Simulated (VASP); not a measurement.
Input of a VASP 6.6.1 run:

INCAR

```
ALGO = Normal
EDIFF = 1E-8
ENCUT = 400
GGA = PE
GGA_COMPAT = False
ISIF = 2
ISMEAR = -1
LASPH = True
LCHARG = False
LEFG = True
LREAL = False
LWAVE = False
NBANDS = 15
NELM = 120
PREC = Accurate
SIGMA = 0.02
```

KPOINTS

```
k-points
0
Gamma
  6 6 6
```

Contents of POSCAR:

```
CsCl
1.0
    0.0000000000      3.5390095800      3.5390095800
    3.5390095800      0.0000000000      3.5390095800
    3.5390095800      3.5390095800      0.0000000000
Cs Cl
1 1
Direct
    0.0000000000      0.0000000000      0.0000000000
    0.5000000000      0.5000000000      0.5000000000
```

Potentials or basis: VASP PAW PBE potentials, release 64 (Cs_sv, Cl).

Run with:

```console
$ cat potpaw_PBE.64/Cs_sv/POTCAR potpaw_PBE.64/Cl/POTCAR > POTCAR
$ mpirun -np 1 vasp_std > vasp.out
```

(1) Estimate the band gap on the k mesh.

(2) Estimate the pressure.

## Answers

(1) 4.83 eV, indirect (least direct gap 4.84 eV).

(2) 0.0 GPa.

Caveat: without QUAD_EFG the Cq values of the log hold for a quadrupole moment of 1 mb, not for the nuclei; spin-orbit coupling is left out, which moves the levels of the heavy elements.

Timing: the VASP run behind this (2 atoms in its input) took 37 s of wall time on one MPI rank of Intel Xeon 8259CL. The host was shared with other jobs.
